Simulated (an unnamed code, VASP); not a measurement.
# Two plane-wave programs on MgSnSb2

POSCAR

```
MgSnSb2
1.0
    4.6004806352      0.0000000000      0.0000000000
    0.0000000000      4.6004806352      0.0000000000
    0.0000000000      0.0000000000      6.5552383774
Mg Sb Sn
1 2 1
Direct
    0.0000000000      0.0000000000      0.0000000000
    0.0000000000      0.5000000000      0.2428810299
    0.5000000000      0.0000000000      0.7571189701
    0.5000000000      0.5000000000      0.5000000000
```

File INCAR.step1:

```
SYSTEM = MgSnSb2
PREC = Accurate
ENCUT = 520
ISMEAR = -1
SIGMA = 0.02
LREAL = .FALSE.
LASPH = .TRUE.
NELM = 80
NBANDS = 21
GGA = PE
ALGO = Normal
EDIFF = 1E-4
LWAVE = .TRUE.
LCHARG = .FALSE.
```

Contents of INCAR.step2:

```
SYSTEM = MgSnSb2
PREC = Accurate
ENCUT = 520
EDIFF = 1E-7
ISMEAR = -1
SIGMA = 0.02
LREAL = .FALSE.
LASPH = .TRUE.
NELM = 80
ALGO = Normal
ISIF = 2
LWAVE = .FALSE.
LCHARG = .FALSE.
METAGGA = R2SCAN
LMIXTAU = .TRUE.
LUSE_VDW = .TRUE.
IVDW_NL = 2
BPARAM = 11.95
CPARAM = 0.0093
NBANDS = 21
ISTART = 1
```

KPOINTS

```
regular mesh
0
G
  4 4 4
  0 0 0
```

Input for the unnamed code:

```yaml
crystal:
  lattice:
    - [4.6004806352, 0.0, 0.0]
    - [0.0, 4.6004806352, 0.0]
    - [0.0, 0.0, 6.5552383774]
  atoms:
    - { symbol: Mg, position: [0.0, 0.0, 0.0] }
    - { symbol: Sb, position: [0.0, 0.5, 0.2428810299] }
    - { symbol: Sn, position: [0.5, 0.5, 0.5] }
    - { symbol: Sb, position: [0.5, 0.0, 0.7571189701] }
kpoints:
  mp_grid: { grid: [4, 4, 4] }
hamiltonian:
  xc: r2scan
  dispersion: rvv10
scf:
  occupations: { method: fermi_dirac, width: 0.02 }
  n_extra_bands: 5
output:
  forces: true
  stress: true
  eigenvalues: true
```

Alike in both runs: task single point; functional r2SCAN; dispersion rVV10; k mesh 4 × 4 × 4; occupations fermi-dirac, width 0.02 eV; no spin polarisation.

|  | VASP | unnamed code |
| --- | --- | --- |
| version | VASP 6.6.1 | unnamed code |
| potentials or method | VASP PAW PBE potentials, release 64 (Mg, Sb, Sn_d) | plane waves |
| plane-wave cutoff (eV) | 520 | 500 |
| valence electrons in the cell | 26 | 54 |

|  | VASP | unnamed code | unnamed code less VASP |
| --- | --- | --- | --- |
| pressure (GPa) | -0.3 | -0.4 | -0.13 |
| rms of the force components (eV/Å) | 0.004 | 0.008 | +0.0036 |

VASP's potentials were made for PBE, not for r2SCAN. VASP's potentials hold 26 valence electrons a cell and the unnamed code's 54, so a difference there can come from the potentials and not from the codes.

Neither program's run includes spin-orbit coupling.

How long it took:

|  | unnamed code | VASP |
| --- | --- | --- |
| wall time | 13 s | not given |
| run on | 4 threads | 1 core |
| processor | Arm Neoverse N1 | Intel Xeon Platinum 8375C (Ice Lake) |
| launch command | `dft run input.yaml --threads 4 --pin off --max-ram 3686MiB --backend cpu --events-out ev --progress --plain --runs-dir out` | `mpirun -np 1 vasp_std > vasp.out` |

Each time is that of a single run on a host shared with other jobs, which can slow it. A run may also have computed things that aren't shown. The unnamed code was a development build. These times show the scale of the cost.
